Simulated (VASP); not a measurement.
The system is TiB2.

```xyz
6
Lattice="0.0000 3.2601 3.2601 3.2601 0.0000 3.2601 3.2601 3.2601 0.0000" Properties=species:S:1:pos:R:3 pbc="T T T"
Ti    4.8901    4.8901    4.8901
Ti    3.2601    3.2601    3.2601
B     4.0751    4.0751    4.0751
B     2.4451    2.4451    4.0751
B     2.4451    4.0751    2.4451
B     4.0751    2.4451    2.4451
```

The cell was generated, and may not be a known phase.

- Program: VASP 6.6.1
- Task: relaxation of cell and atoms
- Functional: PBE
- Potentials or basis: VASP PAW PBE potentials, release 64 (Ti_sv, B_h)
- Cutoff: 1230 eV
- k mesh: 4 × 4 × 4
- Occupations: gaussian, width 0.1 eV
- Spin: no spin polarisation

At the start: pressure 168.9 GPa; volume 11.55 Å³/atom.

How do energy, volume and symmetry change on relaxing?

Over 21 steps the energy falls by 6434.8 meV/atom and the volume is 42.55 Å³/atom (+268.4 %); space group Fd-3m (No. 227, to 0.1 Å) before and after.

The path:
| step | energy change (eV) | largest force (eV/Å) | pressure (GPa) | volume (Å³) |
| --- | --- | --- | --- | --- |
| 1 | 0.0000 | 0.0000 | 168.90 | 69.30 |
| 2 | -38.5066 | 0.0000 | -1.47 | 277.18 |
| 3 | -38.1159 | 0.0000 | 4.58 | 217.36 |
| 4 | -38.6072 | 0.0000 | -0.21 | 258.78 |
| 5 | -38.6069 | 0.0000 | 0.24 | 253.30 |
| 6 | -38.6069 | 0.0000 | 0.24 | 253.32 |
| 7 | -38.6069 | 0.0000 | 0.24 | 253.33 |
| 8 | -38.6069 | 0.0000 | 0.24 | 253.33 |
| 9 | -38.6069 | 0.0000 | 0.24 | 253.33 |
| 10 | -38.6069 | 0.0000 | 0.24 | 253.33 |
| 11 | -38.6069 | 0.0000 | 0.24 | 253.33 |
| 12 | -38.6069 | 0.0000 | 0.24 | 253.34 |
| 13 | -38.6069 | 0.0000 | 0.24 | 253.34 |
| 14 | -38.6069 | 0.0000 | 0.24 | 253.35 |
| 15 | -38.6069 | 0.0000 | 0.24 | 253.36 |
| 16 | -38.6070 | 0.0000 | 0.23 | 253.39 |
| 17 | -38.6071 | 0.0000 | 0.23 | 253.45 |
| 18 | -38.6072 | 0.0000 | 0.22 | 253.58 |
| 19 | -38.6076 | 0.0000 | 0.20 | 253.82 |
| 20 | -38.6081 | 0.0000 | 0.15 | 254.31 |
| 21 | -38.6088 | 0.0000 | 0.07 | 255.28 |

Final structure:
```cif
data_structure
_symmetry_space_group_name_H-M 'P 1'
_symmetry_Int_Tables_number 1
_cell_length_a 7.1205
_cell_length_b 7.1205
_cell_length_c 7.1205
_cell_angle_alpha 60.000
_cell_angle_beta 60.000
_cell_angle_gamma 60.000
_cell_volume 255.28
loop_
_atom_site_label
_atom_site_type_symbol
_atom_site_fract_x
_atom_site_fract_y
_atom_site_fract_z
_atom_site_occupancy
Ti1 Ti 0.75000 0.75000 0.75000 1
Ti2 Ti 0.50000 0.50000 0.50000 1
B1 B 0.62500 0.62500 0.62500 1
B2 B 0.62500 0.62500 0.12500 1
B3 B 0.62500 0.12500 0.62500 1
B4 B 0.12500 0.62500 0.62500 1
```

Caveat: the k points lie up to 0.27 Å⁻¹ apart in the final cell; the volume moved by over 15 % at a fixed basis, so the end points are rough.

Cost: the PBE cell relaxation behind this (6 atoms in its input) needed 7.2 min on one MPI rank of Intel Xeon 6975P-C (Granite Rapids). Command: `mpirun -np 1 vasp_std > vasp.out`. The host was shared with other jobs.
